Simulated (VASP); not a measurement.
Runs of VASP 6.6.1 on Bi2O (antifluorite type). The structure is that of space group Fm-3m (No. 225), or close to it. The cells are those of the table. 

| cell | gap on the mesh (eV) | pressure (GPa) |
| --- | --- | --- |
| a = 4.516 Å, angles 60.0°, 3 atoms | none | 4.7 |
| a = 4.670 Å, angles 60.0°, 3 atoms | none | -2.6 |
| a = 4.700 Å, angles 60.0°, 3 atoms | none | (a) |
| a = 4.547 Å, angles 60.0°, 3 atoms | none | 2.9 |

Alike in all rows: task single point; level PBE; potentials or basis VASP PAW PBE potentials, release 64 (Bi_d, O); no spin polarisation; k mesh 15 × 15 × 15; cutoff (eV) 520; smearing fermi-dirac 0.0612256 eV.

Task: Estimate the missing entries.

Result: (a) -3.6.

Caveats: spin-orbit coupling is left out, which moves the levels of the heavy elements; the cell stands under pressure (at least some runs); the cell stands under tension (at least some runs).

A k mesh can miss the band edges, and the runs leave out spin-orbit coupling on Bi.

A gap of «none» marks levels without a gap at the run's occupations.

Run times: 4 timed runs behind this (PBE single point; inputs of 3 atoms) took 2.8 to 4.9 min of wall time each, on one MPI rank of virtual AMD Turin. Launch command: `mpirun -np 1 vasp_std > vasp.out`. The hosts were shared with other jobs, which can slow a run.
